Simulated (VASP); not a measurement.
# Al4Co (R-3c) in VASP: further runs, part 2 of 2

VASP 6.6.1. The steps go on from the part before.

**3. Single point, PBE**

INCAR

```
ALGO     = Fast           # electronic algorithm
EDIFF    = 1E-7           # SCF threshold, eV
ENCUT    = 520            # plane-wave cutoff, eV
GGA      = PE             # functional
ISIF     = 2              # what is computed and relaxed
ISMEAR   = 0              # smearing method
LASPH    = T              # aspherical terms in the spheres
LCHARG   = F              # write CHGCAR
LREAL    = F              # projectors in reciprocal space
LWAVE    = F              # write WAVECAR
NBANDS   = 32             # bands
NELM     = 60             # most SCF steps
PREC     = Accurate       # precision mode
SIGMA    = 0.2            # smearing width, eV
```

KPOINTS

```
k-points
0
Gamma
  6 6 6
```

POSCAR

```
Al4Co
1.0
    3.6447518270      2.1042984484      3.3661813886
   -3.6447518270      2.1042984484      3.3661813886
    0.0000000000     -4.2085968969      3.3661813886
Al Co
8 2
Direct
    0.2500000000      0.2500000000      0.2500000000
    0.7500000000      0.7500000000      0.7500000000
    0.6339477868      0.8660522132      0.2500000000
    0.2500000000      0.6339477868      0.8660522132
    0.8660522132      0.2500000000      0.6339477868
    0.3660522132      0.1339477868      0.7500000000
    0.7500000000      0.3660522132      0.1339477868
    0.1339477868      0.7500000000      0.3660522132
    0.0000000000      0.0000000000      0.0000000000
    0.5000000000      0.5000000000      0.5000000000
```

Potentials or basis: VASP PAW PBE potentials, release 64 (Al, Co).

Command:

```bash
> cat potpaw_PBE.64/Al/POTCAR potpaw_PBE.64/Co/POTCAR > POTCAR
> mpirun -np 1 vasp_std > vasp.out
```

OUTCAR:

```text
EDIFF = 1E-7
   ENCUT = 520
   GGA = PE
   ISIF = 2
   ISMEAR = 0
   LASPH = T
   LREAL = F
   NELM = 60
   PREC = Accurate

 ion  position               nearest neighbor table
   1  0.250  0.250  0.250-   9 2.52  10 2.52   4 2.80   5 2.80   3 2.80   7 2.82   8 2.82   8 2.82
                             7 2.82   6 2.82   6 2.82
   2  0.750  0.750  0.750-   9 2.52  10 2.52   7 2.80   8 2.80   6 2.80   5 2.82   4 2.82   5 2.82
                             4 2.82   3 2.82   3 2.82
   3  0.634  0.866  0.250-   9 2.42  10 2.42   1 2.80   7 2.82   8 2.82   7 2.82   8 2.82   2 2.82
                             2 2.82   6 3.33   6 3.33
   4  0.250  0.634  0.866-  10 2.42   9 2.42   1 2.80   2 2.82   6 2.82   6 2.82   2 2.82   8 2.82
                             8 2.82   7 3.33   7 3.33
   5  0.866  0.250  0.634-   9 2.42  10 2.42   1 2.80   2 2.82   6 2.82   2 2.82   6 2.82   7 2.82
                             7 2.82   8 3.33   8 3.33
   6  0.366  0.134  0.750-   9 2.42  10 2.42   2 2.80   5 2.82   4 2.82   4 2.82   5 2.82   1 2.82
                             1 2.82   3 3.33   3 3.33
   7  0.750  0.366  0.134-  10 2.42   9 2.42   2 2.80   3 2.82   1 2.82   1 2.82   3 2.82   5 2.82
                             5 2.82   4 3.33   4 3.33
   8  0.134  0.750  0.366-   9 2.42  10 2.42   2 2.80   1 2.82   3 2.82   1 2.82   3 2.82   4 2.82
                             4 2.82   5 3.33   5 3.33
   9  0.000  0.000  0.000-   3 2.42   6 2.42   5 2.42   8 2.42   7 2.42   4 2.42   1 2.52   2 2.52

  10  0.500  0.500  0.500-   3 2.42   6 2.42   4 2.42   7 2.42   5 2.42   8 2.42   1 2.52   2 2.52

  LATTYP: Found a trigonal (rhomboedric) cell.
 ALAT       =     5.3891989183
 COS(alpha) =     0.0852182487

  Lattice vectors:

 A1 = (   3.6447518270,   2.1042984484,   3.3661813886)
 A2 = (  -3.6447518270,   2.1042984484,   3.3661813886)
 A3 = (   0.0000000000,  -4.2085968969,   3.3661813886)

Analysis of symmetry for initial positions (statically):
=====================================================================
 Subroutine PRICEL returns:
 Original cell was already a primitive cell.

 Routine SETGRP: Setting up the symmetry group for a
 trigonal (rhombohedral) supercell.

 Subroutine GETGRP returns: Found 12 space group operations
[... 168 lines left out ...]
 Gauss-broadening in eV      SIGMA  =   0.20
  energy-cutoff  :      520.00
  volume of cell :      154.90
 maximum number of plane-waves:      4200
   NGX = 21   NGY = 21   NGZ = 21

 number of electron      41.9999982 magnetization

 Free energy of the ion-electron system (eV)
  ---------------------------------------------------
  ext. energy  EPLUGINS =         0.00000000
  ---------------------------------------------------
  free energy    TOTEN  =       -45.81214583 eV

  energy without entropy =      -45.70812360  energy(sigma->0) =      -45.76013471

 E-fermi :   8.0068     XC(G=0): -10.5592

 val. band max:        8.0009114279   @ k =   0.3333   0.3333   0.0000
 cond. band min:       8.0183301005   @ k =   0.5000   0.1667  -0.0000
 fundamental gap:      0.0174186726
 Fermi energy:         8.0067969448

 k-point     1 :       0.0000    0.0000    0.0000
  band No.  band energies     occupation
      1      -2.5732      2.00000
      2       2.1679      2.00000
      3       2.3327      2.00000
      4       2.3327      2.00000
      5       2.3907      2.00000
      6       2.3907      2.00000
[... 829 lines left out ...]
     31      12.5550      0.00000
     32      12.6726      0.00000

 [... further k-points ...]

------------------------ aborting loop because EDIFF is reached ----------------------------------------

  FORCE on cell =-STRESS in cart. coord.  units (eV):
  Direction    XX          YY          ZZ          XY          YZ          ZX
  --------------------------------------------------------------------------------------
  -------------------------------------------------------------------------------------
  Total       -0.0494920     -0.0494920     -0.1181484      0.0000000      0.0000000     -0.0000000
  in kB       -0.5118959     -0.5118959     -1.2220086      0.0000000      0.0000000     -0.0000000
  external PRESSURE =      -0.7486002 kB  Pullay stress =       0.0000000 kB

 VOLUME and BASIS-vectors are now :
 -----------------------------------------------------------------------------
  energy-cutoff  :      520.00
  volume of cell :      154.90
      direct lattice vectors                 reciprocal lattice vectors
     3.644751827  2.104298448  3.366181389     0.137183552  0.079202960  0.099024175
    -3.644751827  2.104298448  3.366181389    -0.137183552  0.079202960  0.099024175
     0.000000000 -4.208596897  3.366181389     0.000000000 -0.158405921  0.099024175

 POSITION                                       TOTAL-FORCE (eV/Angst)
 -----------------------------------------------------------------------------------
      0.00000     -0.00000      2.52464         0.000000      0.000000     -0.000000
      0.00000     -0.00000      7.57391         0.000000      0.000000     -0.000000
     -0.84596      2.10430      5.89082        -0.005933     -0.000000      0.000000
     -1.39939     -1.78477      5.89082         0.002967     -0.005138     -0.000000
      2.24536     -0.31952      5.89082         0.002967      0.005138     -0.000000
      0.84596     -2.10430      4.20773         0.005933     -0.000000      0.000000
      1.39939      1.78477      4.20773        -0.002967      0.005138     -0.000000
     -2.24536      0.31952      4.20773        -0.002967     -0.005138     -0.000000
      0.00000      0.00000      0.00000         0.000000      0.000000     -0.000000
      0.00000     -0.00000      5.04927         0.000000     -0.000000     -0.000000
 -----------------------------------------------------------------------------------
    total drift:                                0.000000      0.000000     -0.000000

  FREE ENERGIE OF THE ION-ELECTRON SYSTEM (eV)
  ---------------------------------------------------
  free  energy   TOTEN  =       -45.8121458276 eV

  energy  without entropy=      -45.7081235962  energy(sigma->0) =      -45.76013471
```

OSZICAR:

```text
N       E                     dE             d eps       ncg     rms          rms(c)
DAV:   1     0.180817579686E+03    0.18082E+03   -0.15671E+04  2048   0.117E+03
DAV:   2    -0.351061114516E+02   -0.21592E+03   -0.20295E+03  2080   0.243E+02
[... 11 lines left out ...]
RMM:  14    -0.458121514607E+02    0.30722E-03   -0.10752E-03  2306   0.199E-01    0.680E-02
RMM:  15    -0.458121801078E+02   -0.28647E-04   -0.31514E-04  2799   0.935E-02    0.643E-02
RMM:  16    -0.458121621555E+02    0.17952E-04   -0.45925E-05  2578   0.395E-02    0.426E-02
RMM:  17    -0.458121543104E+02    0.78451E-05   -0.18291E-05  2588   0.185E-02    0.298E-02
RMM:  18    -0.458121462273E+02    0.80830E-05   -0.92288E-06  2433   0.166E-02    0.932E-03
RMM:  19    -0.458121457509E+02    0.47646E-06   -0.34155E-06  2361   0.762E-03    0.403E-03
RMM:  20    -0.458121458276E+02   -0.76699E-07   -0.79486E-07  2052   0.449E-03
   1 F= -.45812146E+02 E0= -.45760135E+02  d E =-.104022E+00
```

stdout:

```text
POSCAR found type information on POSCAR AlCo
 POSCAR found :  2 types and      10 ions
 scaLAPACK will be used
 LDA part: xc-table for (Slater+PW92), standard interpolation
 POSCAR, INCAR and KPOINTS ok, starting setup
 FFT: planning ... GRIDC
 FFT: planning ... GRID_SOFT
 FFT: planning ... GRID
 WAVECAR not read
 entering main loop
```

Wall time 2.5 min (1 thread of AMD EPYC 7R13 (Zen 3), shared host); peak memory 0.28 GiB.

Results:

```
Free energy            : -45.8121 eV
Pressure               : -0.1 GPa
Largest force          : 0.006 eV/Å
Band gap on the k mesh : zero (bands 21 and 22 overlap by 2.28 eV)
```

Forces in eV/Å, atoms in the order of the input:
```
Al   0.000  0.000  0.000
Al   0.000  0.000  0.000
Al  -0.006  0.000  0.000
Al   0.003 -0.005  0.000
Al   0.003  0.005  0.000
Al   0.006  0.000  0.000
Al  -0.003  0.005  0.000
Al  -0.003 -0.005  0.000
Co   0.000  0.000  0.000
Co   0.000  0.000  0.000
```

Caveat: the run has no spin polarisation. Spin polarisation is off, so any magnetic state and its effect on volume and gap are missing.

**4. Single point, PBE, collinear spin, ferromagnetic start**

This run uses another cell than the first one, of 15.56 Å³/atom.

INCAR

```
SYSTEM = Al4Co
ALGO     = Normal         ! electronic algorithm
EDIFF    = 1E-7           ! SCF threshold, eV
ENCUT    = 520            ! plane-wave cutoff, eV
GGA      = PE             ! functional
ISIF     = 2              ! what is computed and relaxed
ISMEAR   = 0              ! smearing method
ISPIN    = 2              ! spin polarisation
LASPH    = .TRUE.         ! aspherical terms in the spheres
LCHARG   = .TRUE.         ! write CHGCAR
LELF     = .TRUE.         ! ELF
LMAXMIX  = 4              ! l up to which the mixer works
LORBIT   = 11             ! projections on sites
LREAL    = .FALSE.        ! projectors in reciprocal space
LVHAR    = .TRUE.       
LWAVE    = .FALSE.        ! write WAVECAR
MAGMOM   = 0 0 0 0 0 0 0 0 3 3 ! initial moments
NBANDS   = 36             ! bands
NELM     = 150            ! most SCF steps
PREC     = Accurate       ! precision mode
SIGMA    = 0.2            ! smearing width, eV
```

KPOINTS

```
k-points
0
G
  3 3 3
  0 0 0
```

POSCAR

```
Al4Co
1.0
    3.6389659266      2.1009579586      3.3910433495
   -3.6389659266      2.1009579586      3.3910433495
    0.0000000000     -4.2019159132      3.3910433520
Al Co
8 2
Direct
    0.2500000000      0.2500000000      0.2500000000
    0.7500000000      0.7500000000      0.7500000000
    0.6354420617      0.8645579383      0.2500000000
    0.2500000000      0.6354420617      0.8645579383
    0.8645579383      0.2500000000      0.6354420617
    0.3645579383      0.1354420617      0.7500000000
    0.7500000000      0.3645579383      0.1354420617
    0.1354420617      0.7500000000      0.3645579383
    0.0000000000      0.0000000000      0.0000000000
    0.5000000000      0.5000000000      0.5000000000
```

Command:

```bash
> cat potpaw_PBE.64/Al/POTCAR potpaw_PBE.64/Co/POTCAR > POTCAR
> mpirun -np 1 vasp_std > vasp.out
```

Run time: 74 s. Hardware: 1 thread of AMD EPYC 7R13 (Zen 3), shared host; peak memory 0.27 GiB.

The run converged. Its results:

```
Free energy                                           : -45.5533 eV
Pressure                                              : 0.0 GPa
Largest force                                         : 0.012 eV/Å
Band gap on the k mesh                                : zero (filled and empty bands overlap)
Net moment                                            : 0.00 μB per cell
Valence electrons inside the program's atomic spheres : Al 0.81, 0.78 (each value once); Co 8.49
```

Forces in eV/Å, atoms in the order of the input:
```
Al   0.000  0.000  0.000
Al   0.000  0.000  0.000
Al  -0.012  0.000  0.000
Al   0.006 -0.011  0.000
Al   0.006  0.011  0.000
Al   0.012  0.000  0.000
Al  -0.006  0.011  0.000
Al  -0.006 -0.011  0.000
Co   0.000  0.000  0.000
Co   0.000  0.000  0.000
```

Stress tensor (GPa, compression positive):
```
 0.19  0.00  0.00
 0.00  0.19  0.00
 0.00  0.00 -0.44
```

Levels at points of the mesh, in eV from the Fermi level:
Spin up:
| k point | band 18 | band 19 | band 20 | band 21 | band 22 | band 23 | band 24 | band 25 | band 26 | band 27 |
| --- | --- | --- | --- | --- | --- | --- | --- | --- | --- | --- |
| (0.00, 0.00, 0.00) | -1.66 | -0.61 | -0.61 | -0.18 | -0.18 | 0.52 | 1.06 | 1.06 | 1.12 | 1.78 |
Spin down:
| k point | band 19 | band 20 | band 21 | band 22 | band 23 | band 24 | band 25 | band 26 |
| --- | --- | --- | --- | --- | --- | --- | --- | --- |
| (0.00, 0.00, 0.00) | -0.61 | -0.61 | -0.18 | -0.18 | 0.52 | 1.06 | 1.06 | 1.12 |

Caveat: the k points lie up to 0.39 Å⁻¹ apart, too coarse for converged energies and pressures of a metal.
